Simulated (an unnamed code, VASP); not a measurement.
Two plane-wave programs on TiO2

```xyz
6
Lattice="4.5937 0.0000 0.0000 0.0000 4.5937 0.0000 0.0000 0.0000 2.9581" Properties=species:S:1:pos:R:3 pbc="T T T"
Ti    0.0000    0.0000    0.0000
Ti    2.2969    2.2969    1.4791
O     1.4025    1.4025    0.0000
O     0.8944    3.6993    1.4791
O     3.1913    3.1913    0.0000
O     3.6993    0.8944    1.4791
```

Alike in both runs: task single point; functional PBE; k mesh 5 × 5 × 7; occupations fermi-dirac, width 0.05 eV; collinear spin; Hubbard terms Ti d U = 3.0 eV.

|  | VASP | unnamed code |
| --- | --- | --- |
| version | VASP 6.6.1 | unnamed code |
| potentials or method | VASP PAW PBE potentials, release 64 (Ti_sv, O_h) | PAW, plane waves, scalar-relativistic |
| plane-wave cutoff (eV) | 1340 | 420 |
| valence electrons in the cell | 48 | 48 |

The unnamed code gave:

```
pressure (GPa)                                                : 7.9
traceless stress, the component that is largest in VASP (GPa) : 1.76
rms of the force components (eV/Å)                            : 0.065
net moment per atom (μB)                                      : 0.00
```

**Question.** Estimate VASP's values.

**Answer.** Pressure (GPa): 11.2; traceless stress, the component that is largest in VASP (GPa): 2.24; rms of the force components (eV/Å): 0.122; net moment per atom (μB): 0.00.

The programs project onto different local orbitals, so the same U acts differently, and such runs can settle in different states. Atom by atom the forces differ by 0.057 eV/Å (rms over components). The unnamed code's warnings: seeded moment not kept.

Cost of the runs:

- unnamed code: 5 s of wall time on 2 threads of an Arm Neoverse V2, started by `dft run input.yaml --threads 2 --pin off --max-ram 5120MiB --backend cpu --events-out ev --progress --plain --runs-dir out`.

Each run was timed once on a shared host, so it is rough. A time includes anything else that the run computed. The unnamed code was a development build.
